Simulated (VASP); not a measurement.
# YMn2: single point with PBE

The system is YMn2.

```
Y Mn
1.0
     0.00000    3.21611    3.21611
     3.21611    0.00000    3.21611
     3.21611    3.21611    0.00000
Y Mn
1 2
Direct
  0.00000 0.00000 0.00000
  0.50000 0.50000 0.50000
  0.75000 0.75000 0.75000
```

- Program: VASP 6.6.1
- Task: single point
- Functional: PBE
- Potentials or basis: VASP PAW PBE potentials, release 64 (Y_sv, Mn_pv)
- Cutoff: 500 eV
- k mesh: 4 × 4 × 4
- Occupations: gaussian, width 0.1 eV
- Spin: collinear spin
- Starting moments: [-0.18, 3.99, 3.56] μB
- Dipole correction: no
- Further INCAR settings: ALGO = Normal; EDIFF = 1e-06; NBANDS = 30

* Pressure: 0.5 GPa
* Net moment: 6.68 μB per cell
* Site moments: Y -0.21; Mn +3.58, +3.19 μB
* Valence electrons inside the program's atomic spheres: Y 9.65; Mn 11.46, 11.67

Levels at points of the mesh, in eV from the Fermi level:
Spin up:
| k point | band 18 | band 19 | band 20 | band 21 | band 22 | band 23 | band 24 | band 25 | band 26 | band 27 |
| --- | --- | --- | --- | --- | --- | --- | --- | --- | --- | --- |
| (0.00, 0.00, 0.00) | -2.01 | -2.01 | -1.04 | -1.04 | 1.94 | 1.94 | 1.94 | 3.99 | 3.99 | 5.89 |
| (0.50, 0.00, 0.00) | -1.65 | -1.65 | -1.39 | -1.39 | -0.92 | 1.05 | 1.05 | 3.69 | 3.69 | 3.89 |
| (0.50, 0.50, 0.00) | -1.69 | -1.32 | -1.32 | -0.81 | -0.54 | 1.62 | 1.62 | 1.94 | 3.96 | 4.15 |
Spin down:
```
           k point  band 12  band 13  band 14  band 15  band 16  band 17  band 18  band 19
(0.00, 0.00, 0.00)    -1.05    -1.05    -0.36    -0.36    -0.36     0.41     0.41     0.41
(0.50, 0.00, 0.00)    -2.27    -0.54    -0.54    -0.02     0.06     0.06     0.59     0.59
(0.50, 0.50, 0.00)    -1.93    -1.45    -0.83     0.18     0.18     0.37     0.89     1.65
```

It took 53 s on 1 thread of Intel Xeon 8481C, with other jobs on the host, peak memory 0.26 GiB.

Caveat: the k points lie up to 0.42 Å⁻¹ apart.
